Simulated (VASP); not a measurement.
A run of VASP 6.6.1 is set up as follows.

INCAR

```
  PREC = Accurate
  ENCUT = 500
  EDIFF = 1E-6
  ISMEAR = 0
  SIGMA = 0.05
  LREAL = F
  LASPH = T
  NELM = 120
  ALGO = Normal
  ISIF = 2
  LWAVE = F
  LCHARG = T
  GGA = PE
  LELF = T
  LVHAR = T
  NBANDS = 11
  GGA_COMPAT = F
```

The input KPOINTS:

```
Automatic mesh
0
Gamma
  18 18 18
```

Contents of POSCAR:

```
Pt
1.0
    0.0000000000      1.9851668756      1.9851668756
    1.9851668756      0.0000000000      1.9851668756
    1.9851668756      1.9851668756      0.0000000000
Pt
1
Direct
    0.0000000000      0.0000000000      0.0000000000
```

Potentials or basis: VASP PAW PBE potentials, release 64 (Pt).

The run is started by

```console
$ cat potpaw_PBE.64/Pt/POTCAR > POTCAR
$ mpirun -np 1 vasp_std > vasp.out
```

**Question.** Predict the band gap on the k mesh.

**Answer.** Zero (bands 5 and 6 overlap by 2.09 eV).

**Question.** Estimate the pressure.

**Answer.** -0.6 GPa.

Caveat: spin-orbit coupling is left out, which moves the levels of the heavy elements.

Cost: the PBE single point behind this took 29 s (wall time) on one MPI rank of Intel Xeon 8481C. The host was shared with other jobs.
